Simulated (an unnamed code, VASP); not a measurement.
Given: the input of a run of the unnamed code on AlRu.

File input.yaml:

```yaml
crystal:
  lattice:
    - [2.9916, 0.0, 0.0]
    - [0.0, 2.9916, 0.0]
    - [0.0, 0.0, 2.9916]
  atoms:
    - { symbol: Ru, position: [0.5, 0.5, 0.5] }
    - { symbol: Al, position: [0.0, 0.0, 0.0] }
hamiltonian:
  xc: pbe
  pseudopotentials: { kind: paw }
  dispersion: d3bj
kpoints:
  mp_grid: { grid: [9, 9, 9] }
scf:
  occupations: { method: fermi_dirac, width: 0.05 }
output:
  forces: true
  stress: true
  eigenvalues: true
relax:
  f_tol: 0.01
  max_steps: 40
  cell: { stress_tol: 0.05 }
```

Potentials or basis: unnamed-code PAW.

Command:

```bash
$ dft run input.yaml --threads 2 --pin off --max-ram 5632MiB --backend cpu --events-out ev --progress --plain --runs-dir out
```

Task: Set up the same calculation for VASP 6.6.1. Potentials there: VASP PAW PBE potentials, release 64 (Ru_pv, Al).

Result: As run (the cutoff follows the program's own potentials):

The input INCAR:

```
SYSTEM = AlRu
PREC     = Accurate       ! precision mode
ENCUT    = 500            ! plane-wave cutoff, eV
EDIFF    = 1E-7           ! SCF threshold, eV
ISMEAR   = -1             ! smearing method
SIGMA    = 0.05           ! smearing width, eV
LREAL    = .False.        ! projectors in reciprocal space
LASPH    = .True.         ! aspherical terms in the spheres
NELM     = 120            ! most SCF steps
ALGO     = Normal         ! electronic algorithm
ISIF     = 3              ! what is computed and relaxed
LWAVE    = .False.        ! write WAVECAR
LCHARG   = .False.        ! write CHGCAR
GGA      = PE             ! functional
IVDW     = 12             ! dispersion correction
IBRION   = 2              ! ionic algorithm
NSW      = 60             ! ionic steps
EDIFFG   = -0.01          ! ionic threshold
GGA_COMPAT= .False.      
NELMIN   = 4
```

The input KPOINTS:

```
regular mesh
0
Gamma
  9 9 9
  0 0 0
```

The input POSCAR:

```
AlRu
1.0
    2.9916000000      0.0000000000      0.0000000000
    0.0000000000      2.9916000000      0.0000000000
    0.0000000000      0.0000000000      2.9916000000
Ru Al
1 1
Direct
    0.5000000000      0.5000000000      0.5000000000
    0.0000000000      0.0000000000      0.0000000000
```

Potentials or basis: VASP PAW PBE potentials, release 64 (Ru_pv, Al).

Run with:

```console
$ cat potpaw_PBE.64/Ru_pv/POTCAR potpaw_PBE.64/Al/POTCAR > POTCAR
$ mpirun -np 1 vasp_std > vasp.out
```

Both were run:

|  | VASP | unnamed code | unnamed code less VASP |
| --- | --- | --- | --- |
| gap on the k mesh at the Fermi level, each at its own relaxed structure (eV) | none | none | - |
| relaxed volume (Å³/atom) | 13.14 | 13.14 | +0.002 |
| relaxed length of the cell vector where the two differ most in proportion (Å) | 2.973 | 2.973 | +0.0001 |

A gap of «none» marks a metal or a gap that the smearing closes. VASP's potentials hold 17 valence electrons a cell and the unnamed code's 19, so a difference there can come from the potentials and not from the codes.

Noted on the unnamed code's run: the plane-wave basis is chosen anew once the cell has moved, so the energies of steps on either side of that aren't comparable.

Run times:

- unnamed code: 4.7 s of wall time on 2 threads of an Intel Xeon at 2.5 GHz (Skylake/Cascade Lake), started by `dft run input.yaml --threads 2 --pin off --max-ram 5632MiB --backend cpu --events-out ev --progress --plain --runs-dir out`.

Each time is that of a single run on a shared host, so it is rough. The unnamed code's time covers its whole relaxation, of 4 steps. The unnamed code was a development build. These times show the scale of the cost.
